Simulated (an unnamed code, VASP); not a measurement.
## Ge: VASP beside the unnamed code

Contents of POSCAR:

```
Ge
1.0
    0.0000000000      2.8289100000      2.8289100000
    2.8289100000      0.0000000000      2.8289100000
    2.8289100000      2.8289100000      0.0000000000
Ge
2
Direct
    0.7500000000      0.7500000000      0.7500000000
    0.5000000000      0.5000000000      0.5000000000
```

INCAR.step1

```
PREC = Accurate
ENCUT = 520
EDIFF = 1E-5
ISMEAR = -1
SIGMA = 0.05
LREAL = F
LASPH = T
NELM = 150
ALGO = Normal
ISIF = 2
LWAVE = T
LCHARG = F
MAGMOM = 0 0 0 0 0 0
LORBIT = 11
LSORBIT = T
GGA_COMPAT = F
LORBMOM = T
NBANDS = 40
GGA = PE
KPAR = 2
```

INCAR.step2

```
PREC = Accurate
ENCUT = 520
EDIFF = 1E-7
ISMEAR = -1
SIGMA = 0.05
LREAL = F
LASPH = T
NELM = 150
ALGO = Normal
ISIF = 2
LWAVE = F
LCHARG = F
MAGMOM = 0 0 0 0 0 0
LORBIT = 11
LSORBIT = T
GGA_COMPAT = F
LORBMOM = T
GGA = PE
LHFCALC = T
AEXX = 0.25
PRECFOCK = Normal
NBANDS = 40
ISTART = 1
KPAR = 2
```

KPOINTS

```
regular mesh
0
Gamma
  4 4 4
```

File input.yaml:

```yaml
crystal:
  lattice:
    - [0.0, 2.82891, 2.82891]
    - [2.82891, 0.0, 2.82891]
    - [2.82891, 2.82891, 0.0]
  atoms:
    - { symbol: Ge, position: [0.75, 0.75, 0.75] }
    - { symbol: Ge, position: [0.5, 0.5, 0.5] }
hamiltonian:
  xc: pbe0
  pseudopotentials: { kind: paw_fr }
magnetization:
  noncollinear: true
  spin_orbit: true
kpoints:
  mp_grid: { grid: [4, 4, 4] }
scf:
  occupations: { method: fermi_dirac, width: 0.05 }
output:
  forces: true
  stress: true
  eigenvalues: true
  write_density: true
  write_potential: true
  elf: true
  volumetric_format: npy
```

Alike in both runs: task single point; functional PBE0; k mesh 4 × 4 × 4; occupations fermi-dirac, width 0.05 eV; non-collinear spin, spin-orbit coupling.

```csv
,VASP,unnamed code
version,VASP 6.6.1,unnamed code
potentials or method,"VASP PAW PBE potentials, release 64 (Ge_d)",unnamed-code PAW
plane-wave cutoff (eV),520,420
valence electrons in the cell,28,28
```

The unnamed code gave:

```
pressure (GPa) : 1.0
```

Question: Estimate VASP's values.

Answer: Pressure (GPa): 0.8.

The k mesh is coarse, so the values compare programs but aren't converged.

Cost of the runs:

- unnamed code: 221 s of wall time on 2 threads of an Intel Xeon at 2.5 GHz (Skylake/Cascade Lake), started by `dft run input.yaml --threads 2 --pin off --max-ram 5632MiB --backend cpu --events-out ev --progress --plain --runs-dir out`.

Each time is that of a single run on a host shared with other jobs, which can slow it. A run may also have computed things that aren't shown. The unnamed code was a development build.
